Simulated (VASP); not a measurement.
# LaAs (P1) in VASP: a series of runs

Runs on LaAs. Level: LDA. Tasks: single point.

Everything below comes from runs of VASP 6.6.1. Logs are shortened: lines on timing, memory, paths and dates and some standing lists are left out, and cuts for length are marked.

### 1 The cell of the first run

The typed cell holds 2 atoms: a = 4.270 Å, b = 4.357 Å, c = 4.390 Å, α = 61.87°, β = 59.83°, γ = 59.12°.

### 2 Single point, LDA

INCAR

```
ALGO = Normal
EDIFF = 1E-6
ENCUT = 520
ISIF = 2
ISMEAR = -1
LASPH = True
LCHARG = True
LELF = True
LREAL = False
LVHAR = True
LWAVE = False
NBANDS = 15
NELM = 60
PREC = Accurate
SIGMA = 0.1
```

KPOINTS

```
k-points
0
Gamma
  6 6 6
```

POSCAR

```
LaAs
1.0
    0.0609300000      3.0083500000      3.0295100000
    3.0377100000     -0.0333200000      3.1237600000
    3.0708700000      3.1357700000     -0.0664800000
La As
1 1
Direct
    0.4880000000      0.5057300000      0.5221300000
    0.0273348240      0.9832973405      0.9784567915
```

Potentials or basis: VASP PAW LDA potentials, release 64 (La, As).

Launch:

```
$ cat potpaw_LDA.64/La/POTCAR potpaw_LDA.64/As/POTCAR > POTCAR
$ mpirun -np 1 vasp_std > vasp.out
```

OUTCAR:

```text
EDIFF = 1E-6
   ENCUT = 520
   ISIF = 2
   ISMEAR = -1
   LASPH = True
   LREAL = False
   NELM = 60
   PREC = Accurate

 ion  position               nearest neighbor table
   1  0.488  0.506  0.522-   2 2.82   2 3.07   2 3.07   2 3.12   2 3.17   2 3.22
   2  0.027  0.983  0.978-   1 2.82   1 3.07   1 3.07   1 3.12   1 3.17   1 3.22

  Warning from LATTYP: Got some problem with cell dimensions!
  Tried to take original basis but could not verify dimensions!
  LATTYP: Found a triclinic cell.
 ALAT       =     4.3573694822
 B/A-ratio  =     0.9799198198
 C/A-ratio  =     1.0320154206
 COS(alpha) =     0.0067241888
 COS(beta)  =     0.5088361485
 COS(gamma) =     0.5132007318

  Lattice vectors:

 A1 = (   3.0377100000,  -0.0333200000,   3.1237600000)
 A2 = (   0.0609300000,   3.0083500000,   3.0295100000)
 A3 = (  -0.0331600000,  -3.1690900000,   3.1902400000)

Analysis of symmetry for initial positions (statically):
=====================================================================
 Subroutine PRICEL returns:
 Original cell was already a primitive cell.

 Routine SETGRP: Setting up the symmetry group for a
 triclinic supercell.

 Subroutine GETGRP returns: Found  1 space group operations
 (whereof  1 operations were pure point group operations)
 out of a pool of  2 trial point group operations.

The static configuration has the point symmetry C_1 .

Analysis of symmetry for dynamics (positions and initial velocities):
=====================================================================
 Subroutine PRICEL returns:
 Original cell was already a primitive cell.

 Routine SETGRP: Setting up the symmetry group for a
 triclinic supercell.

 Subroutine GETGRP returns: Found  1 space group operations
 (whereof  1 operations were pure point group operations)
 out of a pool of  2 trial point group operations.

The dynamic configuration has the point symmetry C_1 .

 Subroutine INISYM returns: Found  1 space group operations
 (whereof  1 operations are pure point group operations),
 and found     1 'primitive' translations

----------------------------------------------------------------------------------------

                                     Primitive cell

  volume of cell :      58.0367

  direct lattice vectors                    reciprocal lattice vectors
     0.060930000  3.008350000  3.029510000    -0.168741200  0.168765840  0.165893061
     3.037710000 -0.033320000  3.123760000     0.167132973 -0.160368980  0.155887456
     3.070870000  3.135770000 -0.066480000     0.163660427  0.155288746 -0.157495677

  length of vectors
     4.269872718  4.357369482  4.389500614     0.290647568  0.279199820  0.275143996

  position of ions in fractional coordinates (direct lattice)
     0.488000000  0.505730000  0.522130000
     0.027334824  0.983297341  0.978456792

  ion indices of the primitive-cell ions
   primitive index   ion index
                 1           1
                 2           2

----------------------------------------------------------------------------------------

 KPOINTS: k-points

Automatic generation of k-mesh.
 Grid dimensions read from file:
 generate k-points for:    6    6    6

 Generating k-lattice:

  Cartesian coordinates                     Fractional coordinates (reciprocal lattice)
    -0.028123533  0.028127640  0.027648843     0.166666667  0.000000000  0.000000000
     0.027855496 -0.026728163  0.025981243     0.000000000  0.166666667  0.000000000
     0.027276738  0.025881458 -0.026249280    -0.000000000 -0.000000000  0.166666667

  Length of vectors
     0.048441261  0.046533303  0.045857333

  Shift w.r.t. Gamma in fractional coordinates (k-lattice)
     0.000000000  0.000000000  0.000000000

 Subroutine IBZKPT returns following result:
 ===========================================

 Found    112 irreducible k-points:

 Following reciprocal coordinates:
            Coordinates               Weight
  0.000000  0.000000  0.000000      1.000000
  0.166667  0.000000 -0.000000      2.000000
  0.333333  0.000000 -0.000000      2.000000
  0.500000  0.000000 -0.000000      1.000000
  0.000000  0.166667  0.000000      2.000000
  0.166667  0.166667 -0.000000      2.000000
[... 16 lines left out ...]
  0.333333  0.000000  0.166667      2.000000
  0.500000  0.000000  0.166667      2.000000
 [... further k-points ...]
   k-points           NKPTS =    112   k-points in BZ     NKDIM =    112   number of bands    NBANDS=     15
   number of dos      NEDOS =    301   number of ions     NIONS =      2
   total plane-waves  NPLWV =  36864
   dimension x,y,z NGX =    32 NGY =   32 NGZ =   36
   dimension x,y,z NGXF=    64 NGYF=   64 NGZF=   72
   ions per type =               1   1
   NGX,Y,Z   is equivalent  to a cutoff of  12.46, 12.21, 13.63 a.u.
   NGXF,Y,Z  is equivalent  to a cutoff of  24.92, 24.42, 27.27 a.u.
 SYSTEM =  unknown system
   PREC   = accura    normal or accurate (medium, high low for compatibility)
   ISTART =      0    job   : 0-new  1-cont  2-samecut
   ICHARG =      2    charge: 1-file 2-atom 10-const
   ISPIN  =      1    spin polarized calculation?
   LNONCOLLINEAR =      F non collinear calculations
   LSORBIT =      F    spin-orbit coupling
   LASPH  =      T    aspherical Exc in radial PAW
   ENCUT  =  520.0 eV  38.22 Ry    6.18 a.u.   7.94  8.10  8.16*2*pi/ulx,y,z
   NELM   =     60;   NELMIN=  2; NELMDL= -5     # of ELM steps
   EDIFF  = 0.1E-05   stopping-criterion for ELM
   LREAL  =      F    real-space projection
   EDIFFG = 0.1E-04   stopping-criterion for IOM
   NSW    =      0    number of steps for IOM
   IBRION =     -1    ionic relax: 0-MD 1-quasi-New 2-CG
   NFREE  =      0    steps in history (QN), initial steepest desc. (CG)
   ISIF   =      2    stress and relaxation
   ISYM   =      2    0-nonsym 1-usesym 2-fastsym
   POTIM  = 0.5000    time-step for ionic-motion
   TEBEG  =    0.0;   TEEND  =   0.0 temperature during run
   PSTRESS=    0.0 pullay stress
   NELECT =      16.0000    total number of electrons
   NUPDOWN=      -1.0000    fix difference up-down
   EMIN   =  10.00;   EMAX   =-10.00  energy-range for DOS
   EFERMI =   0.00;   METHOD = LEGACY
   ISMEAR =    -1;   SIGMA  =   0.10  broadening in eV -4-tet -1-fermi 0-gaus
   EFERMI_NEDOS =   21; number of points for ismear=-14 and -15
   IALGO  =     38    algorithm
   IMIX   =      4    mixing-type and parameters
     AMIX     =   0.40;   BMIX     =  1.00
     AMIX_MAG =   1.60;   BMIX_MAG =  1.00
  volume/ion in A,a.u.               =      29.02       195.83
  Fermi-wavevector in a.u.,A,eV,Ry     =   1.065485  2.013475 15.446125  1.135258
  Thomas-Fermi vector in A             =   2.201038
   LORBIT       =      0    0 simple, 1 ext, 2 COOP (PROOUT), +10 PAW based schemes
   GGA     = CA    functional components
   LHFCALC =     F    Hartree Fock is set to
   AEXX    =    0.0000 exact exchange contribution
   IVDW    =     0    specifies the selected vdW correction
   LEPSILON=     F    determine dielectric tensor
   LRPA    =     F    only Hartree local field effects (RPA)
 non-spin polarized calculation
  energy-cutoff  :      520.00
  volume of cell :       58.04
 maximum number of plane-waves:      1580
   NGX = 15   NGY = 17   NGZ = 17

 number of electron      16.0000000 magnetization

 Free energy of the ion-electron system (eV)
  ---------------------------------------------------
  ext. energy  EPLUGINS =         0.00000000
  ---------------------------------------------------
  free energy    TOTEN  =       -13.92148969 eV

  energy without entropy =      -13.91392884  energy(sigma->0) =      -13.91770926

 E-fermi :   5.9886     XC(G=0):  -9.8604

 val. band max:        5.9387164843   @ k =   0.0000   0.0000   0.0000
 cond. band min:       6.0494442218   @ k =   0.0000   0.3333   0.3333
 fundamental gap:      0.1107277375
 Fermi energy:         5.9885980570

 k-point     1 :       0.0000    0.0000    0.0000
  band No.  band energies     occupation
      1     -26.0216      2.00000
      2      -9.6687      2.00000
      3      -9.6267      2.00000
      4      -9.5950      2.00000
      5      -3.9963      2.00000
      6       5.6566      1.93023
      7       5.8580      1.57360
      8       5.9387      1.24436
      9       7.3675      0.00000
     10       7.5116      0.00000
     11       7.8198      0.00000
     12       8.1425      0.00000
     13       8.3671      0.00000
     14       8.5063      0.00000
     15       8.6217      0.00000

 k-point     2 :       0.1667    0.0000   -0.0000
  band No.  band energies     occupation
      1     -26.0099      2.00000
      2      -9.8021      2.00000
      3      -9.6547      2.00000
      4      -9.6412      2.00000
      5      -3.6685      2.00000
      6       4.7623      1.99999
      7       5.0797      1.99977
      8       5.3378      1.99702
      9       7.4857      0.00000
     10       7.6151      0.00000
     11       7.7719      0.00000
     12       8.4536      0.00000
     13       8.4885      0.00000
     14       8.5369      0.00000
     15       8.6295      0.00000

 k-point     3 :       0.3333    0.0000   -0.0000
  band No.  band energies     occupation
      1     -25.9864      2.00000
      2     -10.1221      2.00000
      3      -9.6813      2.00000
      4      -9.6696      2.00000
      5      -3.0083      2.00000
      6       3.3419      2.00000
      7       4.2497      2.00000
      8       4.4401      2.00000
      9       7.7251      0.00000
     10       8.1230      0.00000
     11       8.1833      0.00000
     12       8.5319      0.00000
     13       8.5410      0.00000
     14       8.5973      0.00000
     15       8.6383      0.00000

 k-point     4 :       0.5000    0.0000   -0.0000
  band No.  band energies     occupation
      1     -25.9745      2.00000
      2     -10.2689      2.00000
      3      -9.6935      2.00000
      4      -9.6827      2.00000
      5      -2.6594      2.00000
      6       2.7239      2.00000
      7       3.9336      2.00000
      8       4.1095      2.00000
      9       8.0581      0.00000
     10       8.2613      0.00000
     11       8.2773      0.00000
     12       8.5421      0.00000
     13       8.5450      0.00000
     14       8.6177      0.00000
     15       8.6426      0.00000
[... 307 lines left out ...]
 k-point    22 :       0.1667    0.0000    0.1667
  band No.  band energies     occupation
      1     -26.0083      2.00000
      2      -9.7807      2.00000
      3      -9.7003      2.00000
      4      -9.6506      2.00000
      5      -3.6540      2.00000
      6       4.2636      2.00000
      7       5.4588      1.99005
      8       5.7197      1.87278
      9       6.9697      0.00011
     10       7.9427      0.00000
     11       8.1315      0.00000
     12       8.3938      0.00000
     13       8.4299      0.00000
     14       8.5023      0.00000
     15       8.7292      0.00000

 k-point    23 :       0.3333    0.0000    0.1667
  band No.  band energies     occupation
      1     -25.9884      2.00000
      2     -10.0153      2.00000
      3      -9.7316      2.00000
      4      -9.6842      2.00000
      5      -3.2743      2.00000
      6       3.6121      2.00000
      7       4.7008      1.99999
      8       5.1170      1.99967
      9       6.9693      0.00011
     10       8.1966      0.00000
     11       8.2708      0.00000
     12       8.4839      0.00000
     13       8.5178      0.00000
     14       8.5655      0.00000
     15       8.6752      0.00000

 k-point    24 :       0.5000    0.0000    0.1667
  band No.  band energies     occupation
      1     -25.9730      2.00000
      2     -10.1916      2.00000
      3      -9.7515      2.00000
      4      -9.7168      2.00000
      5      -2.9137      2.00000
      6       3.1735      2.00000
      7       4.1765      2.00000
      8       4.4482      2.00000
      9       7.6931      0.00000
     10       8.2585      0.00000
     11       8.2985      0.00000
     12       8.5174      0.00000
     13       8.5254      0.00000
     14       8.6018      0.00000
     15       8.6399      0.00000

 [... further k-points ...]

------------------------ aborting loop because EDIFF is reached ----------------------------------------

  FORCE on cell =-STRESS in cart. coord.  units (eV):
  Direction    XX          YY          ZZ          XY          YZ          ZX
  --------------------------------------------------------------------------------------
  -------------------------------------------------------------------------------------
  Total        0.8806440     -1.3091879     -1.5380124     -0.3118080      0.5598799      0.0306185
  in kB       24.3113149    -36.1418244    -42.4588185     -8.6078627     15.4562085      0.8452641
  external PRESSURE =     -18.0964427 kB  Pullay stress =       0.0000000 kB

 VOLUME and BASIS-vectors are now :
 -----------------------------------------------------------------------------
  energy-cutoff  :      520.00
  volume of cell :       58.04
      direct lattice vectors                 reciprocal lattice vectors
     0.060930000  3.008350000  3.029510000    -0.168741200  0.168765840  0.165893061
     3.037710000 -0.033320000  3.123760000     0.167132973 -0.160368980  0.155887456
     3.070870000  3.135770000 -0.066480000     0.163660427  0.155288746 -0.157495677

 POSITION                                       TOTAL-FORCE (eV/Angst)
 -----------------------------------------------------------------------------------
      3.16939      3.08850      3.02347        -0.892287     -0.082828      0.090713
      5.99335      3.11768      3.08935         0.892287      0.082828     -0.090713
 -----------------------------------------------------------------------------------
    total drift:                               -0.000207      0.000013      0.000025

  FREE ENERGIE OF THE ION-ELECTRON SYSTEM (eV)
  ---------------------------------------------------
  free  energy   TOTEN  =       -13.9214896871 eV

  energy  without entropy=      -13.9139288406  energy(sigma->0) =      -13.91770926
```

Wall time 70 s (1 thread of Intel Xeon 8259CL, shared host); peak memory 0.26 GiB.

Results:

| Item | Value |
| --- | --- |
| Free energy | -13.9215 eV |
| Pressure | -1.8 GPa |
| Largest force | 0.901 eV/Å |
| Band gap on the k mesh | zero (bands 8 and 9 overlap by 0.08 eV) |

Forces on the atoms (eV/Å):
```
La  -0.892 -0.083  0.091
As   0.892  0.083 -0.091
```

Caveat: the stress differs along the axes, from -4 to 2 GPa; semilocal functionals underestimate gaps, and a narrow one can read as zero; spin-orbit coupling is left out, which moves the levels of the heavy elements.

(Part 1 of 2 ends here.)

The gap in the log of VASP goes by the Fermi energy; the results here count the filled bands.